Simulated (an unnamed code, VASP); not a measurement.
## One calculation of SiGe, two programs

INCAR

```
SYSTEM = SiGe
PREC = Accurate
ENCUT = 520
EDIFF = 1E-6
ISMEAR = 0
SIGMA = 0.03
LREAL = .FALSE.
LASPH = .TRUE.
NELM = 100
ALGO = Normal
ISIF = 2
LWAVE = .FALSE.
LCHARG = .FALSE.
GGA = PS
NBANDS = 26
```

KPOINTS

```
Automatic mesh
0
G
  12 12 6
  0 0 0
```

Contents of POSCAR:

```
SiGe
1.0
    3.8298598834      0.0000000000      0.0000000000
   -1.9149299417      3.3167559519      0.0000000000
    0.0000000000      0.0000000000      6.3265237446
Si Ge
2 2
Direct
    0.6666666667      0.3333333333      0.8745463082
    0.3333333333      0.6666666667      0.3745463082
    0.6666666667      0.3333333333      0.4926925203
    0.3333333333      0.6666666667     -0.0073074797
```

Input for the unnamed code:

```yaml
crystal:
  lattice:
    - [3.8298598834, 0.0, 0.0]
    - [-1.9149299417, 3.3167559519, 0.0]
    - [0.0, 0.0, 6.3265237446]
  atoms:
    - { symbol: Si, position: [0.6666666667, 0.3333333333, 0.8745463082] }
    - { symbol: Si, position: [0.3333333333, 0.6666666667, 0.3745463082] }
    - { symbol: Ge, position: [0.6666666667, 0.3333333333, 0.4926925203] }
    - { symbol: Ge, position: [0.3333333333, 0.6666666667, -0.0073074797] }
basis:
  ecutwfc: 420
kpoints:
  mp_grid: { grid: [12, 12, 6] }
hamiltonian:
  xc: pbesol
  pseudopotentials: { kind: paw, paw: { folder: soft_1 } }
scf:
  occupations: { method: gaussian, width: 0.03 }
output:
  forces: true
  stress: true
  eigenvalues: true
```

Alike in both runs: task single point; functional PBEsol; k mesh 12 × 12 × 6; occupations gaussian, width 0.03 eV; no spin polarisation.

|  | VASP | unnamed code |
| --- | --- | --- |
| version | VASP 6.6.1 | unnamed code |
| potentials or method | VASP PAW PBE potentials, release 64 (Si, Ge_d) | scalar-relativistic, plane waves, PAW |
| plane-wave cutoff (eV) | 520 | 420 |
| valence electrons in the cell | 36 | 36 |

```csv
,VASP,unnamed code,unnamed code less VASP
gap on the k mesh at the Fermi level (eV),0.26,0.26,-0.001
least direct gap on the mesh (eV),0.53,0.53,-0.006
pressure (GPa),5.2,5.2,+0.02
"traceless stress, the component that is largest in VASP (GPa)",-2.29,-2.30,-0.010
rms of the force components (eV/Å),0.368,0.369,+0.0009
```

VASP's potentials were made for PBE, not for PBEsol, and the unnamed code warns of the same on its side. Atom by atom the forces differ by 0.001 eV/Å (rms over components).

Time and hardware:

- unnamed code: 13 s of wall time on 1 thread of an Intel Xeon Platinum 8259CL (Skylake/Cascade Lake), started by `dft run input.yaml --threads 1 --pin off --max-ram 2048MiB --backend cpu --events-out ev --progress --plain --runs-dir out`.

Each run was timed once on a shared host, so it is rough. A time includes anything else that the run computed. The unnamed code was a development build.
